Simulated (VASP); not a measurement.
Set up this calculation in VASP 6.6.1, as the native input.

| Quantity | Value |
| --- | --- |
| Task | single point |
| Functional | PBE |
| Potentials or basis | VASP PAW PBE potentials, release 64 (Al, Co) |
| Cutoff | 520 eV |
| k mesh | 14 × 14 × 14 |
| Occupations | gaussian, width 0.1 eV |
| Spin | no spin polarisation |
| Dipole correction | no |
| Further INCAR settings | ALGO = Normal; EDIFF = 1e-07; NBANDS = 13 |

The structure of AlCo lies in POSCAR:

```
AlCo
1.0
    2.7636420368      0.0000000000      0.0000000000
    0.0000000000      2.7636420368      0.0000000000
    0.0000000000      0.0000000000      2.7636420368
Al Co
1 1
Direct
    0.0000000000      0.0000000000      0.0000000000
    0.5000000000      0.5000000000      0.5000000000
```

The input as run:

INCAR

```
ALGO = Normal
EDIFF = 1E-7
ENCUT = 520
GGA = PE
ISIF = 2
ISMEAR = 0
LASPH = T
LCHARG = F
LREAL = F
LWAVE = F
NBANDS = 13
NELM = 60
PREC = Accurate
SIGMA = 0.1
```

KPOINTS

```
k-points
0
Gamma
  14 14 14
```

Potentials or basis: VASP PAW PBE potentials, release 64 (Al, Co).

Command:

```console
$ cat potpaw_PBE.64/Al/POTCAR potpaw_PBE.64/Co/POTCAR > POTCAR
$ mpirun -np 1 vasp_std > vasp.out
```

Results of the run:

```json
{"Pressure": "20.6 GPa", "Band gap on the k mesh": "zero (bands 6 and 7 overlap by 2.65 eV)"}
```

Caveat: the cell stands under pressure; the run has no spin polarisation.

Run time: 69 s on 1 thread of Intel Xeon 8259CL (shared host), peak memory 0.16 GiB.
